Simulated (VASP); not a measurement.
Here is a VASP 6.6.1 calculation.

Contents of INCAR:

```
PREC = Accurate
ENCUT = 500
EDIFF = 1E-6
ISMEAR = -1
SIGMA = 0.05
LREAL = F
LASPH = T
NELM = 120
ALGO = Normal
ISIF = 2
LWAVE = F
LCHARG = F
GGA = PE
NBANDS = 19
GGA_COMPAT = F
```

Contents of KPOINTS:

```
Automatic mesh
0
Gamma
  6 6 6
```

The input POSCAR:

```
K2S
1.0
    0.0000000000      3.6820599233      3.6820599233
    3.6820599233      0.0000000000      3.6820599233
    3.6820599233      3.6820599233      0.0000000000
K S
2 1
Direct
    0.2500000000      0.2500000000      0.2500000000
    0.7500000000      0.7500000000      0.7500000000
    0.0000000000      0.0000000000      0.0000000000
```

Potentials or basis: VASP PAW PBE potentials, release 64 (K_sv, S).

Launch:

```bash
$ cat potpaw_PBE.64/K_sv/POTCAR potpaw_PBE.64/S/POTCAR > POTCAR
$ mpirun -np 1 vasp_std > vasp.out
```

Estimate the pressure.

0.8 GPa.

Estimate the band gap on the k mesh.

2.42 eV, indirect (least direct gap 2.63 eV).

 A k mesh can miss the band edges.

The PBE single point behind this (3 atoms in its input) took 17 s on one MPI rank of Intel Xeon 6975P-C (Granite Rapids). The host was shared with other jobs.
